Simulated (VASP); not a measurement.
Wanted: the native input for a VASP 6.6.1 run.

| Property | Result |
| --- | --- |
| Task | single point |
| Functional | PBE |
| Potentials or basis | VASP PAW PBE potentials, release 64 (Cu) |
| Cutoff | 520 eV |
| k mesh | 20 × 20 × 12 |
| Occupations | gaussian, width 0.15 eV |
| Spin | no spin polarisation |
| Dipole correction | no |
| Further INCAR settings | ALGO = Fast; EDIFF = 1e-06; NBANDS = 18 |

The structure of Cu lies in POSCAR:

```
Cu
1.0
   -1.4732621048      1.4732621048      1.3819816208
    1.4732621048     -1.4732621048      1.3819816208
    2.9465242096      2.9465242096      0.0000000000
Cu
2
Direct
   -0.0230446282     -0.0934547504      0.0000000000
    0.5230446282      0.5934547504      0.5000000000
```

This cell differs from its parent crystal: atoms displaced along several vibrational modes.

One way to write it, as run:

INCAR

```
SYSTEM = Cu
PREC = Accurate
ENCUT = 520
EDIFF = 1E-6
ISMEAR = 0
SIGMA = 0.15
LREAL = .FALSE.
LASPH = .TRUE.
NELM = 80
ALGO = Fast
ISIF = 2
LWAVE = .FALSE.
LCHARG = .TRUE.
GGA = PE
LELF = .TRUE.
LVHAR = .TRUE.
NBANDS = 18
```

KPOINTS

```
regular mesh
0
G
  20 20 12
  0 0 0
```

Potentials or basis: VASP PAW PBE potentials, release 64 (Cu).

Launch:

```bash
$ cat potpaw_PBE.64/Cu/POTCAR > POTCAR
$ mpirun -np 1 vasp_std > vasp.out
```

It gave:

```yaml
Pressure: 3.7 GPa
Largest_force: 0.808 eV/Å
Band_gap_on_the_k_mesh: zero (bands 11 and 12 overlap by 6.10 eV)
```

Caveat: the cell differs from its parent crystal (atoms displaced along several vibrational modes); the stress differs along the axes, from 0 to 6 GPa.

Run time: 14 min on 1 thread of Intel Xeon 8259CL, on a shared host, peak memory 0.57 GiB.
